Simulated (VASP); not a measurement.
A run of VASP 6.6.1 is set up as follows.

INCAR

```
PREC = Accurate
ENCUT = 520
EDIFF = 1E-6
ISMEAR = -1
SIGMA = 0.05
LREAL = Auto
LASPH = T
NELM = 100
ALGO = Normal
ISIF = 2
LWAVE = F
LCHARG = F
GGA = PS
ISYM = 0
NBANDS = 166
```

KPOINTS

```
Automatic mesh
0
Gamma
  1 1 1
  0.25 0.25 0.25
```

File POSCAR:

```
Si29C3
1.0
   10.4897820000      0.0000000000      0.0000000000
    0.0000000000     10.4897820000      0.0000000000
    0.0000000000      0.0000000000     10.4897820000
Si C
58 6
Direct
    0.0062230000      0.0057920000      0.0009730000
    0.0012260000      0.9989560000      0.4923510000
    0.0001960000      0.4970410000      0.4920730000
    0.4963910000      0.9985740000      0.0007340000
    0.5020300000      0.9952900000      0.4958860000
    0.5013420000      0.4994950000      0.9949340000
    0.5078760000      0.5016880000      0.5005550000
    0.1291970000      0.1201170000      0.1245600000
    0.1225000000      0.1272000000      0.6281380000
    0.1304290000      0.6317740000      0.1255160000
    0.1245780000      0.6226030000      0.6262070000
    0.6253600000      0.1268980000      0.6259140000
    0.6207860000      0.6239790000      0.1263510000
    0.6265570000      0.6310250000      0.6218550000
    0.2490570000      0.2531810000      0.0006790000
    0.2455890000      0.7492060000      0.0004130000
    0.2472190000      0.7498050000      0.5022720000
    0.7458180000      0.2432250000      0.9997060000
    0.7547710000      0.2479740000      0.4988690000
    0.7456510000      0.7455910000      0.0049490000
    0.7489880000      0.7557720000      0.4969590000
    0.3763510000      0.3774690000      0.1248870000
    0.3719770000      0.3804690000      0.6246520000
    0.3707240000      0.8737590000      0.1223920000
    0.3765000000      0.8771900000      0.6281290000
    0.8779780000      0.3785330000      0.1236330000
    0.8710670000      0.3779400000      0.6165050000
    0.8729680000      0.8735270000      0.1181780000
    0.8798700000      0.8740790000      0.6269210000
    0.2476550000      0.0020130000      0.2493840000
    0.2533340000      0.9993570000      0.7435630000
    0.2487880000      0.5000890000      0.2518230000
    0.2519770000      0.4999270000      0.7525600000
    0.7517560000      0.9971160000      0.2560790000
    0.7475600000      0.9983600000      0.7475890000
    0.7576870000      0.5017280000      0.2519320000
    0.7539900000      0.5023640000      0.7487650000
    0.3808420000      0.1291570000      0.8818340000
    0.3728940000      0.6201800000      0.3711960000
    0.3688110000      0.6239410000      0.8800300000
    0.8817200000      0.1202130000      0.3784850000
    0.8728100000      0.1274000000      0.8774220000
    0.8775440000      0.6255950000      0.3709610000
    0.8751880000      0.6220690000      0.8783330000
    0.0010570000      0.2455300000      0.2445310000
    0.9988570000      0.7482010000      0.2392370000
    0.9986290000      0.7553310000      0.7445230000
    0.5011040000      0.2462690000      0.2521690000
    0.5122910000      0.2526940000      0.7457660000
    0.4990170000      0.7496550000      0.2489720000
    0.5000200000      0.7498700000      0.7410310000
    0.1231970000      0.3742680000      0.8686560000
    0.1268860000      0.8724310000      0.3779880000
    0.1246440000      0.8780700000      0.8766130000
    0.6207830000      0.3774540000      0.3741770000
    0.6259700000      0.3745610000      0.8761270000
    0.6181960000      0.8803360000      0.3736490000
    0.6281040000      0.8795120000      0.8749250000
    0.9961580000      0.5035350000      0.0014190000
    0.6216880000      0.1304690000      0.1252500000
    0.2431640000      0.2511060000      0.5029380000
    0.3887830000      0.1245170000      0.3665940000
    0.0035190000      0.2503170000      0.7536440000
    0.1253290000      0.3772600000      0.3786420000
```

Potentials or basis: VASP PAW PBE potentials, release 64 (Si, C).

The run is started by

```sh
$ cat potpaw_PBE.64/Si/POTCAR potpaw_PBE.64/C/POTCAR > POTCAR
$ mpirun -np 1 vasp_std > vasp.out
```

Task: Predict the largest force.

Result: 4.336 eV/Å.

Task: Predict the band gap on the k mesh.

Result: 0.71 eV.

Task: What does it give for the pressure?

Result: 4.5 GPa.

Stress tensor (GPa, compression positive):
```
 4.45 -1.93 -0.32
-1.93  4.55  0.82
-0.32  0.82  4.39
```

Caveat: the cell stands under pressure; the PAW data sets were made with another functional, which shifts forces and pressure a little; a shifted mesh leaves out Γ, where band edges can lie. A k mesh can miss the band edges.

Run time: the PBEsol single point behind this (64 atoms in its input) needed 20 min of wall time on one MPI rank of Intel Xeon Platinum 8488C (Sapphire Rapids). The host was shared with other jobs, which can slow a run.
